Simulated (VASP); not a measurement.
A run of VASP 6.6.1:

INCAR

```
PREC = Accurate
ENCUT = 600
EDIFF = 1E-6
ISMEAR = 0
SIGMA = 0.1
LREAL = F
LASPH = T
NELM = 120
ALGO = Normal
ISIF = 2
LWAVE = F
LCHARG = T
GGA = PE
LELF = T
LVHAR = T
NBANDS = 23
GGA_COMPAT = F
```

KPOINTS

```
Automatic mesh
0
Gamma
  6 6 6
```

The input POSCAR:

```
WC4
1.0
    3.5449138029      0.0000000000      0.0000000000
    0.0000000000      3.5449138029      0.0000000000
    0.0000000000      0.0000000000      3.5449138029
W C
1 4
Direct
    0.0000000000      0.0000000000      0.0000000000
    0.3460821563      0.3460821563      0.3460821563
    0.6539178437      0.6539178437      0.3460821563
    0.3460821563      0.6539178437      0.6539178437
    0.6539178437      0.3460821563      0.6539178437
```

Potentials or basis: VASP PAW PBE potentials, release 64 (W_sv, C).

The run is started by

```sh
$ cat potpaw_PBE.64/W_sv/POTCAR potpaw_PBE.64/C/POTCAR > POTCAR
$ mpirun -np 1 vasp_std > vasp.out
```

Hardware: 1 thread of Intel Xeon 8481C (shared host).

Q: Estimate the wall time of this run.

A: Run time: 20 s on 1 thread of Intel Xeon 8481C (shared host), peak memory 0.17 GiB. Counts: scf iterations 16, k points 20.
